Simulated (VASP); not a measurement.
Input of a VASP 6.6.1 run:

The input INCAR:

```
SYSTEM = W
ALGO = Normal
EDIFF = 1E-6
ENCUT = 500
GGA = PE
GGA_COMPAT = .False.
ISIF = 2
ISMEAR = 0
LASPH = .True.
LCHARG = .False.
LREAL = .False.
LWAVE = .False.
NBANDS = 13
NELM = 120
PREC = Accurate
SIGMA = 0.1
```

KPOINTS

```
k-points
0
Gamma
  8 8 8
  0 0 0
```

Contents of POSCAR:

```
W
1.0
   -1.5926102191      1.5926102191      1.5926102191
    1.5926102191     -1.5926102191      1.5926102191
    1.5926102191      1.5926102191     -1.5926102191
W
1
Direct
    0.0000000000      0.0000000000      0.0000000000
```

Potentials or basis: VASP PAW PBE potentials, release 64 (W_sv).

The run is started by

```sh
$ cat potpaw_PBE.64/W_sv/POTCAR > POTCAR
$ mpirun -np 1 vasp_std > vasp.out
```

(1) Predict the pressure.

(2) What does it give for the band gap on the k mesh?

Answers

(1) 0.4 GPa.

(2) zero (bands 7 and 8 overlap by 6.23 eV).

Caveat: spin-orbit coupling is left out, which moves the levels of the heavy elements.

The PBE single point behind this needed 5.5 s of wall time on one MPI rank of Intel Xeon 8481C. The host was shared with other jobs, which can slow a run.
